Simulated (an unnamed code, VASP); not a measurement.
## Two plane-wave programs on CuPd

Contents of INCAR:

```
ALGO = Normal ; EDIFF = 1E-7
EDIFFG = -0.001 ; ENCUT = 600
GGA = CA ; GGA_COMPAT = F
IBRION = 2 ; ISIF = 3
ISMEAR = -1 ; LASPH = T
LCHARG = F ; LREAL = F
LWAVE = F ; NELM = 120
NELMIN = 4 ; NSW = 80
PREC = Accurate ; SIGMA = 0.15
```

File KPOINTS:

```
k-points
0
Gamma
  14 14 14
```

The input POSCAR:

```
CuPd
1.0
    2.9298401453      0.0000000000      0.0000000000
    0.0000000000      2.9298401453      0.0000000000
    0.0000000000      0.0000000000      2.9298401453
Cu Pd
1 1
Direct
    0.0000000000      0.0000000000      0.0000000000
    0.5000000000      0.5000000000      0.5000000000
```

Input for the unnamed code:

```yaml
crystal:
  lattice:
    - [2.9298401453, 0.0, 0.0]
    - [0.0, 2.9298401453, 0.0]
    - [0.0, 0.0, 2.9298401453]
  atoms:
    - { symbol: Cu, position: [0.0, 0.0, 0.0] }
    - { symbol: Pd, position: [0.5, 0.5, 0.5] }
basis:
  ecutwfc: 420
kpoints:
  mp_grid: { grid: [14, 14, 14] }
hamiltonian:
  xc: lda
scf:
  occupations: { method: fermi_dirac, width: 0.15 }
output:
  forces: true
  stress: true
  eigenvalues: true
  write_density: true
  write_potential: true
  elf: true
  volumetric_format: npy
relax:
  adjacent_minimum: "off"
  f_tol: 0.001
  max_steps: 60
  cell: { stress_tol: 0.01 }
```

Alike in both runs: task relaxation of cell and atoms; functional LDA; k mesh 14 × 14 × 14; occupations fermi-dirac, width 0.15 eV; no spin polarisation.

|  | VASP | unnamed code |
| --- | --- | --- |
| version | VASP 6.6.1 | unnamed code |
| potentials or method | VASP PAW LDA potentials, release 64 (Cu, Pd) | scalar-relativistic, plane waves, PAW |
| plane-wave cutoff (eV) | 600 | 420 |
| valence electrons in the cell | 21 | 37 |

```tsv
	VASP	unnamed code	unnamed code less VASP
gap on the k mesh at the Fermi level, each at its own relaxed structure (eV)	none	none	-
relaxed volume (Å³/atom)	12.62	12.58	-0.036
relaxed length of the cell vector where the two differ most in proportion (Å)	2.933	2.930	-0.0028
```

LDA's correlation is that of Perdew and Zunger in VASP and of Perdew and Wang (1992) in the unnamed code. A gap of «none» marks a metal or a gap that the smearing closes. VASP's potentials hold 21 valence electrons a cell and the unnamed code's 37, so a difference there can come from the potentials and not from the codes.

Cost of the runs:

- unnamed code: 13 s of wall time on 1 thread of an Arm Neoverse V1, started by `dft run input.yaml --threads 1 --pin off --max-ram 3072MiB --backend cpu --events-out ev --progress --plain --runs-dir out`.

Each run was timed once on a shared host, so it is rough. The unnamed code's time covers its whole relaxation, of 3 steps. The unnamed code was a development build.
